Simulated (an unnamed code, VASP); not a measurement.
**One calculation of Pd, two programs**

INCAR

```
SYSTEM = Pd
PREC = Accurate
ENCUT = 520
EDIFF = 1E-6
ISMEAR = -1
SIGMA = 0.1
LREAL = .FALSE.
LASPH = .TRUE.
NELM = 80
ALGO = Normal
ISIF = 2
LWAVE = .FALSE.
LCHARG = .FALSE.
NBANDS = 17
```

Contents of KPOINTS:

```
Automatic mesh
0
G
  15 15 8
  0 0 0
```

File POSCAR:

```
Pd
1.0
    2.6628756953      0.0000000000      0.0000000000
   -1.3314378476      2.3061179992      0.0000000000
    0.0000000000      0.0000000000      4.4504723008
Pd
2
Direct
    0.3333333333      0.6666666667      0.2500000000
    0.6666666667      0.3333333333      0.7500000000
```

Input for the unnamed code:

```yaml
crystal:
  lattice:
    - [2.6628756953, 0.0, 0.0]
    - [-1.3314378476, 2.3061179992, 0.0]
    - [0.0, 0.0, 4.4504723008]
  atoms:
    - { symbol: Pd, position: [0.3333333333, 0.6666666667, 0.25] }
    - { symbol: Pd, position: [0.6666666667, 0.3333333333, 0.75] }
hamiltonian:
  xc: lda
  pseudopotentials:
    kind: paw
    paw:
      Pd: "pseudopotentials/Pd.paw"
basis:
  ecutwfc: 420
  fft_grid_basis: typed
kpoints:
  mp_grid: { grid: [15, 15, 8], shift: [0, 0, 0] }
magnetization:
  spin_polarized: false
scf:
  occupations: { method: fermi_dirac, width: 0.1 }
  lower_state_search: "off"
output:
  stress: true
  write_density: true
  write_potential: true
  elf: true
  volumetric_format: npy
```

Alike in both runs: task single point; functional LDA; k mesh 15 × 15 × 8; occupations fermi-dirac, width 0.1 eV; no spin polarisation.

|  | VASP | unnamed code |
| --- | --- | --- |
| version | VASP 6.6.1 | unnamed code |
| potentials or method | VASP PAW LDA potentials, release 64 (Pd), cutoff 520 eV | plane waves (420 eV) with PAW, scalar-relativistic |
| valence electrons in the cell | 20 | 36 |

The unnamed code gave:

- pressure (GPa): 10.2
- traceless stress, the component that is largest in VASP (GPa): -0.38

**Question.** Estimate VASP's values.

**Answer.** Pressure (GPa): 10.5; traceless stress, the component that is largest in VASP (GPa): -0.46.

LDA's correlation is that of Perdew and Zunger in VASP and of Perdew and Wang (1992) in the unnamed code. VASP's potentials hold 20 valence electrons a cell and the unnamed code's 36, so a difference there can come from the potentials and not from the codes.

How long it took:

- unnamed code: 1.3 s of wall time on 2 threads of an Intel Xeon 6975P-C (Granite Rapids), started by `dft run input.yaml --threads 2 --pin off --max-ram 5120MiB --backend cpu --events-out ev --progress --plain --runs-dir out`.

Each time is that of a single run on a host shared with other jobs, which can slow it. A time includes anything else that the run computed. The unnamed code was a development build.
